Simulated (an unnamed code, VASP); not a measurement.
# CuO: VASP beside the unnamed code

The input POSCAR:

```
CuO
1.0
    2.3906349594     -1.7470044264      0.0000000000
    2.3906349594      1.7470044264      0.0000000000
   -0.8774277226      0.0000000000      5.1586693681
Cu O
2 2
Direct
    0.0032000000      0.4968000000      0.0000000000
    0.4968000000      0.0032000000      0.5000000000
    0.5714000000      0.4056000000      0.2537000000
    0.4056000000      0.5714000000      0.7537000000
```

File INCAR.step1:

```
SYSTEM = CuO
PREC = Accurate
ENCUT = 520
ISMEAR = -1
SIGMA = 0.05
LREAL = .FALSE.
LASPH = .TRUE.
NELM = 60
NBANDS = 25
GGA = PE
ALGO = Normal
EDIFF = 1E-4
LWAVE = .TRUE.
LCHARG = .FALSE.
```

The input INCAR.step2:

```
SYSTEM = CuO
PREC = Accurate
ENCUT = 520
EDIFF = 1E-6
ISMEAR = -1
SIGMA = 0.05
LREAL = .FALSE.
LASPH = .TRUE.
NELM = 60
ALGO = Normal
ISIF = 2
LWAVE = .FALSE.
LCHARG = .FALSE.
METAGGA = R2SCAN
LMIXTAU = .TRUE.
NBANDS = 25
ISTART = 1
```

File KPOINTS:

```
Automatic mesh
0
G
  10 10 5
  0 0 0
```

The input input.yaml:

```yaml
crystal:
  lattice:
    - [2.3906349594, -1.7470044264, 0.0]
    - [2.3906349594, 1.7470044264, 0.0]
    - [-0.8774277226, 0.0, 5.1586693681]
  atoms:
    - { symbol: Cu, position: [0.0032, 0.4968, 0.0] }
    - { symbol: Cu, position: [0.4968, 0.0032, 0.5] }
    - { symbol: O, position: [0.5714, 0.4056, 0.2537] }
    - { symbol: O, position: [0.4056, 0.5714, 0.7537] }
hamiltonian:
  xc: r2scan
  pseudopotentials: { kind: paw }
kpoints:
  mp_grid: { grid: [10, 10, 5] }
scf:
  occupations: { method: fermi_dirac, width: 0.05 }
output:
  forces: true
  stress: true
  eigenvalues: true
  write_density: true
  write_potential: true
  elf: true
  volumetric_format: npy
```

Alike in both runs: task single point; functional r2SCAN; k mesh 10 × 10 × 5; occupations fermi-dirac, width 0.05 eV; no spin polarisation.

|  | VASP | unnamed code |
| --- | --- | --- |
| version | VASP 6.6.1 | unnamed code |
| potentials or method | VASP PAW PBE potentials, release 64 (Cu, O) | unnamed-code PAW |
| plane-wave cutoff (eV) | 520 | 500 |
| valence electrons in the cell | 34 | 50 |

|  | VASP | unnamed code | unnamed code less VASP |
| --- | --- | --- | --- |
| gap on the k mesh at the Fermi level (eV) | none | none | - |
| pressure (GPa) | -9.7 | -10.5 | -0.76 |
| traceless stress, the component that is largest in VASP (GPa) | 3.31 | 3.63 | +0.320 |
| rms of the force components (eV/Å) | 0.377 | 0.373 | -0.0034 |

VASP's potentials were made for PBE, not for r2SCAN. Atom by atom the forces differ by 0.021 eV/Å (rms over components). A gap of «none» marks a metal or a gap that the smearing closes. VASP's potentials hold 34 valence electrons a cell and the unnamed code's 50, so a difference there can come from the potentials and not from the codes.

Time and hardware:

|  | VASP | unnamed code |
| --- | --- | --- |
| wall time | not given | 26 s |
| run on | 1 core | 2 threads |
| processor | Intel Xeon 8259CL | Arm Neoverse V1 |
| launch command | `mpirun -np 1 vasp_std > vasp.out` | `dft run input.yaml --threads 2 --pin off --max-ram 5632MiB --backend cpu --events-out ev --progress --plain --runs-dir out` |

Each time is that of a single run on a host shared with other jobs, which can slow it. A time includes anything else that the run computed. The unnamed code was a development build.
